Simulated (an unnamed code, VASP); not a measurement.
## Pb: VASP beside the unnamed code

```
Pb
1.0
     3.45625    0.00000    0.00000
    -1.72812    2.99320    0.00000
     0.00000    0.00000    5.76017
Pb
2
Direct
  0.33333 0.66667 0.25000
  0.66667 0.33333 0.75000
```

Alike in both runs: task single point; functional PBEsol; k mesh 21 × 21 × 12; occupations fermi-dirac, width 0.05 eV; no spin polarisation.

|  | VASP | unnamed code |
| --- | --- | --- |
| version | VASP 6.6.1 | unnamed code |
| potentials or method | VASP PAW PBE potentials, release 64 (Pb_d), cutoff 500 eV | all-electron LAPW, scalar-relativistic |

VASP gave:

| Property | Result |
| --- | --- |
| gap on the k mesh at the Fermi level (eV) | none |
| pressure (GPa) | 0.1 |
| traceless stress, the component that is largest in VASP (GPa) | 0.05 |

Task: What did the unnamed code give for the same quantities?

Result: gap on the k mesh at the Fermi level (eV): none; pressure (GPa): 0.2; traceless stress, the component that is largest in VASP (GPa): 0.06.

VASP's potentials were made for PBE, not for PBEsol. A gap of «none» marks a metal or a gap that the smearing closes. The unnamed code ran all-electron here, and VASP with PAW potentials.

Neither program's run includes spin-orbit coupling.

Run times:

|  | VASP | unnamed code |
| --- | --- | --- |
| wall time | not given | 109 s |
| run on | 1 core | 1 thread |
| processor | virtual AMD Turin | Arm Neoverse V2 |
| launch command | `mpirun -np 1 vasp_std > vasp.out` | `dft run input.yaml --threads 1 --pin off --max-ram 2048MiB --backend cpu --events-out ev --progress --plain --runs-dir out` |

Each run was timed once on a host shared with other jobs, which can slow it. A time includes anything else that the run computed. The unnamed code was a development build.
